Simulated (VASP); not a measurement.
# Ca3AsP (Pm-3m) in VASP: single point with r2SCAN

Aim: the single point of Ca3AsP with r2SCAN.

Program: VASP 6.6.1. These are calculated values, not measurements. Logs are shortened: lines on timing, memory, paths and dates and some standing lists are left out, and cuts for length are marked.

### 1 The cell of the first run

Symmetry: Pm-3m, No. 221, cubic system. The conventional cell has a = 5.334 Å, b = 5.334 Å, c = 5.334 Å, α = 90.00°, β = 90.00°, γ = 90.00°. Ca (site symmetry 4/mmm) has 2 P at 2.67 Å within 3.5 Å. P (site symmetry m-3m) has 6 Ca at 2.67 Å within 3.5 Å. Within 5.0 Å of As (site symmetry m-3m) lie 12 Ca at 3.77 Å and 8 P at 4.62 Å.

### 2 Single point, r2SCAN

File POSCAR:

```
Ca3AsP
1.0
    5.3338990000      0.0000000000      0.0000000000
    0.0000000000      5.3338990000      0.0000000000
    0.0000000000      0.0000000000      5.3338990000
Ca P As
3 1 1
Direct
    0.0000000000      0.5000000000      0.5000000000
    0.5000000000      0.0000000000      0.5000000000
    0.5000000000      0.5000000000      0.0000000000
    0.5000000000      0.5000000000      0.5000000000
    0.0000000000      0.0000000000      0.0000000000
```

File INCAR.step1:

```
SYSTEM = Ca3AsP
PREC     = Accurate       ! precision mode
ENCUT    = 550            ! plane-wave cutoff, eV
ISMEAR   = 0              ! smearing method
SIGMA    = 0.01           ! smearing width, eV
LREAL    = .False.        ! projectors in reciprocal space
LASPH    = .True.         ! aspherical terms in the spheres
NELM     = 120            ! most SCF steps
NBANDS   = 28             ! bands
GGA      = PE             ! functional
ALGO     = Normal         ! electronic algorithm
EDIFF    = 1E-5           ! SCF threshold, eV
LWAVE    = .True.         ! write WAVECAR
LCHARG   = .False.        ! write CHGCAR
GGA_COMPAT= .False.
```

File INCAR.step2:

```
SYSTEM = Ca3AsP
PREC     = Accurate       ! precision mode
ENCUT    = 550            ! plane-wave cutoff, eV
EDIFF    = 1E-6           ! SCF threshold, eV
ISMEAR   = 0              ! smearing method
SIGMA    = 0.01           ! smearing width, eV
LREAL    = .False.        ! projectors in reciprocal space
LASPH    = .True.         ! aspherical terms in the spheres
NELM     = 120            ! most SCF steps
ALGO     = Normal         ! electronic algorithm
ISIF     = 2              ! what is computed and relaxed
LWAVE    = .False.        ! write WAVECAR
LCHARG   = .False.        ! write CHGCAR
METAGGA  = R2SCAN         ! meta-GGA
LMIXTAU  = .True.       
NBANDS   = 28             ! bands
ISTART   = 1            
GGA_COMPAT= .False.
```

File KPOINTS:

```
Automatic mesh
0
Gamma
  4 4 4
  0 0 0
```

Potentials or basis: VASP PAW PBE potentials, release 64 (Ca_sv, P, As).

Started as:

```console
> cat potpaw_PBE.64/Ca_sv/POTCAR potpaw_PBE.64/P/POTCAR potpaw_PBE.64/As/POTCAR > POTCAR
> cp INCAR.step1 INCAR
> mpirun -np 1 vasp_std > vasp.out
> cp INCAR.step2 INCAR
> mpirun -np 1 vasp_std > vasp.out
```

OUTCAR:

```text
SYSTEM = Ca3AsP
   PREC = Accurate
   ENCUT = 550
   EDIFF = 1E-6
   ISMEAR = 0
   LREAL = .False.
   LASPH = .True.
   NELM = 120
   ISIF = 2
   METAGGA = R2SCAN
   ISTART = 1

 ion  position               nearest neighbor table
   1  0.000  0.500  0.500-   4 2.67   4 2.67
   2  0.500  0.000  0.500-   4 2.67   4 2.67
   3  0.500  0.500  0.000-   4 2.67   4 2.67
   4  0.500  0.500  0.500-   1 2.67   2 2.67   3 2.67   3 2.67   2 2.67   1 2.67
   5  0.000  0.000  0.000-

  LATTYP: Found a simple cubic cell.
 ALAT       =     5.3338990000

  Lattice vectors:

 A1 = (   5.3338990000,   0.0000000000,   0.0000000000)
 A2 = (   0.0000000000,   5.3338990000,   0.0000000000)
 A3 = (   0.0000000000,   0.0000000000,   5.3338990000)

Analysis of symmetry for initial positions (statically):
=====================================================================
 Subroutine PRICEL returns:
 Original cell was already a primitive cell.

 Routine SETGRP: Setting up the symmetry group for a
 simple cubic supercell.

 Subroutine GETGRP returns: Found 48 space group operations
 (whereof 48 operations were pure point group operations)
 out of a pool of 48 trial point group operations.

The static configuration has the point symmetry O_h .

Analysis of symmetry for dynamics (positions and initial velocities):
=====================================================================
 Subroutine PRICEL returns:
 Original cell was already a primitive cell.

 Routine SETGRP: Setting up the symmetry group for a
 simple cubic supercell.

 Subroutine GETGRP returns: Found 48 space group operations
 (whereof 48 operations were pure point group operations)
 out of a pool of 48 trial point group operations.

The dynamic configuration has the point symmetry O_h .

 Subroutine INISYM returns: Found 48 space group operations
 (whereof 48 operations are pure point group operations),
 and found     1 'primitive' translations

----------------------------------------------------------------------------------------

                                     Primitive cell

  volume of cell :     151.7520

  direct lattice vectors                    reciprocal lattice vectors
     5.333899000  0.000000000  0.000000000     0.187480115  0.000000000  0.000000000
[... 76 lines left out ...]
   NELM   =    120;   NELMIN=  2; NELMDL=  0     # of ELM steps
   EDIFF  = 0.1E-05   stopping-criterion for ELM
   LREAL  =      F    real-space projection
   EDIFFG = 0.1E-04   stopping-criterion for IOM
   NSW    =      0    number of steps for IOM
   IBRION =     -1    ionic relax: 0-MD 1-quasi-New 2-CG
   NFREE  =      0    steps in history (QN), initial steepest desc. (CG)
   ISIF   =      2    stress and relaxation
   ISYM   =      2    0-nonsym 1-usesym 2-fastsym
   POTIM  = 0.5000    time-step for ionic-motion
   TEBEG  =    0.0;   TEEND  =   0.0 temperature during run
   PSTRESS=    0.0 pullay stress
   NELECT =      40.0000    total number of electrons
   NUPDOWN=      -1.0000    fix difference up-down
   EMIN   =  10.00;   EMAX   =-10.00  energy-range for DOS
   EFERMI =   0.00;   METHOD = LEGACY
   ISMEAR =     0;   SIGMA  =   0.01  broadening in eV -4-tet -1-fermi 0-gaus
   EFERMI_NEDOS =   21; number of points for ismear=-14 and -15
   IALGO  =     38    algorithm
   IMIX   =      4    mixing-type and parameters
     AMIX     =   0.40;   BMIX     =  1.00
     AMIX_MAG =   1.60;   BMIX_MAG =  1.00
  volume/ion in A,a.u.               =      30.35       204.81
  Fermi-wavevector in a.u.,A,eV,Ry     =   1.049663  1.983576 14.990806  1.101793
  Thomas-Fermi vector in A             =   2.184635
   LORBIT       =      0    0 simple, 1 ext, 2 COOP (PROOUT), +10 PAW based schemes
   METAGGA = R2SCAN    functional components
   LHFCALC =     F    Hartree Fock is set to
   AEXX    =    0.0000 exact exchange contribution
   IVDW    =     0    specifies the selected vdW correction
   LEPSILON=     F    determine dielectric tensor
   LRPA    =     F    only Hartree local field effects (RPA)
 non-spin polarized calculation
 Gauss-broadening in eV      SIGMA  =   0.01
  energy-cutoff  :      550.00
  volume of cell :      151.75
 maximum number of plane-waves:      4468
 NGX is ok and might be reduce to    42

 number of electron      39.9999996 magnetization

 Free energy of the ion-electron system (eV)
  ---------------------------------------------------
  ext. energy  EPLUGINS =         0.00000000
  ---------------------------------------------------
  free energy    TOTEN  =       -49.83442231 eV

  energy without entropy =      -49.83442231  energy(sigma->0) =      -49.83442231

 E-fermi :   2.5913     XC(G=0):  -8.8281

 val. band max:        2.5252322473   @ k =   0.0000   0.0000   0.0000
 cond. band min:       3.2073483369   @ k =   0.0000   0.0000   0.0000
 fundamental gap:      0.6821160896
 Fermi energy:         2.5913236362

 k-point     1 :       0.0000    0.0000    0.0000
  band No.  band energies     occupation
      1     -40.3158      2.00000
      2     -40.2907      2.00000
      3     -40.2907      2.00000
      4     -20.5400      2.00000
      5     -20.5400      2.00000
      6     -20.5400      2.00000
[... 299 lines left out ...]
     27       5.9642      0.00000
     28       7.0867      0.00000

------------------------ aborting loop because EDIFF is reached ----------------------------------------

  FORCE on cell =-STRESS in cart. coord.  units (eV):
  Direction    XX          YY          ZZ          XY          YZ          ZX
  --------------------------------------------------------------------------------------
  -------------------------------------------------------------------------------------
  Total       -0.2138355     -0.2138355     -0.2138355     -0.0000000      0.0000000     -0.0000000
  in kB       -2.2576470     -2.2576470     -2.2576470     -0.0000000      0.0000000     -0.0000000
  external PRESSURE =      -2.2576470 kB  Pullay stress =       0.0000000 kB

 VOLUME and BASIS-vectors are now :
 -----------------------------------------------------------------------------
  energy-cutoff  :      550.00
  volume of cell :      151.75
      direct lattice vectors                 reciprocal lattice vectors
     5.333899000  0.000000000  0.000000000     0.187480115  0.000000000  0.000000000
     0.000000000  5.333899000  0.000000000     0.000000000  0.187480115  0.000000000
     0.000000000  0.000000000  5.333899000     0.000000000  0.000000000  0.187480115

 POSITION                                       TOTAL-FORCE (eV/Angst)
 -----------------------------------------------------------------------------------
      0.00000      2.66695      2.66695         0.000000      0.000000      0.000000
      2.66695      0.00000      2.66695         0.000000      0.000000      0.000000
      2.66695      2.66695      0.00000         0.000000      0.000000      0.000000
      2.66695      2.66695      2.66695         0.000000      0.000000      0.000000
      0.00000      0.00000      0.00000         0.000000      0.000000      0.000000
 -----------------------------------------------------------------------------------
    total drift:                                0.000000     -0.000000      0.000000

  FREE ENERGIE OF THE ION-ELECTRON SYSTEM (eV)
  ---------------------------------------------------
  free  energy   TOTEN  =       -49.8344223116 eV

  energy  without entropy=      -49.8344223116  energy(sigma->0) =      -49.83442231
```

OSZICAR.step1:

```text
N       E                     dE             d eps       ncg     rms          rms(c)
DAV:   1     0.357662139585E+03    0.35766E+03   -0.19587E+04   560   0.135E+03
DAV:   2     0.352484320426E+01   -0.35414E+03   -0.34773E+03   596   0.377E+02
DAV:   3    -0.197209224950E+02   -0.23246E+02   -0.23068E+02   896   0.755E+01
DAV:   4    -0.216607934466E+02   -0.19399E+01   -0.19321E+01   968   0.188E+01
DAV:   5    -0.217176058887E+02   -0.56812E-01   -0.56793E-01   820   0.293E+00    0.768E+00
DAV:   6    -0.203167582264E+02    0.14008E+01   -0.31553E+00   628   0.538E+00    0.474E+00
DAV:   7    -0.201447498819E+02    0.17201E+00   -0.14173E+00   708   0.413E+00    0.199E+00
DAV:   8    -0.201581141880E+02   -0.13364E-01   -0.39619E-01   660   0.228E+00    0.424E-01
DAV:   9    -0.201519814479E+02    0.61327E-02   -0.64303E-02   704   0.835E-01    0.282E-01
DAV:  10    -0.201536795129E+02   -0.16981E-02   -0.11323E-02   916   0.340E-01    0.156E-01
DAV:  11    -0.201538540615E+02   -0.17455E-03   -0.69930E-04   732   0.134E-01    0.758E-02
DAV:  12    -0.201538445873E+02    0.94741E-05   -0.17163E-04   732   0.882E-02    0.125E-02
DAV:  13    -0.201538464564E+02   -0.18690E-05   -0.16126E-05   548   0.209E-02
   1 F= -.20153846E+02 E0= -.20153846E+02  d E =-.193853E-30
```

Wall time 3.6 min (1 thread of Intel Xeon 8481C, shared host); peak memory 0.31 GiB.

What came out:

| Quantity | Value |
| --- | --- |
| Free energy | -49.8344 eV |
| Pressure | -0.2 GPa |
| Band gap on the k mesh | 0.68 eV |

Caveat: semilocal functionals underestimate gaps, and a narrow one can read as zero; the PAW data sets were made with another functional, which shifts forces and pressure a little.
